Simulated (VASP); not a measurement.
TaVN2, 4 atoms in the cell. It takes space group P4/mmm (No. 123, tetragonal). Conventional cell: a = 2.988 Å, b = 2.988 Å, c = 4.208 Å, α = 90.00°, β = 90.00°, γ = 90.00°. Within 2.8 Å of Ta (site symmetry 4/mmm) lie 6 N at 2.10 to 2.11 Å. Within 2.8 Å of V (site symmetry 4/mmm) lie 6 N at 2.10 to 2.11 Å. Within 2.8 Å of N (site symmetry 4/mmm) lie 2 V at 2.10 Å and 4 Ta at 2.11 Å. N (site symmetry 4/mmm) has 2 Ta at 2.10 Å and 4 V at 2.11 Å within 2.8 Å. 

```yaml
Program: VASP 6.6.1
Task: single point
Functional: LDA
Potentials_or_basis: VASP PAW LDA potentials, release 64 (Ta_sv_GW, V_sv, N)
Cutoff: 700 eV
k_mesh: 9 × 9 × 6
Occupations: fermi-dirac, width 0.05 eV
Spin: collinear spin, ferromagnetic start
Starting_moments: "[0.0, 2.0, 0.0, 0.0] μB"
Dipole_correction: no
Further_INCAR_settings: ALGO = Normal; EDIFF = 1e-06; NBANDS = 30
```

Potentials or basis: VASP PAW LDA potentials, release 64 (Ta_sv_GW, V_sv, N).

Run with:

```sh
$ cat potpaw_LDA.64/Ta_sv_GW/POTCAR potpaw_LDA.64/V_sv/POTCAR potpaw_LDA.64/N/POTCAR > POTCAR
$ mpirun -np 1 vasp_std > vasp.out
```

Hardware: 1 thread of AMD EPYC 7R13 Processor (Zen 3) (shared host).

Q: How long does it take, and how much memory?

A: It took 3.4 min on 1 thread of AMD EPYC 7R13 Processor (Zen 3) (shared host), peak memory 0.27 GiB. Counts: scf iterations 19, k points 60.
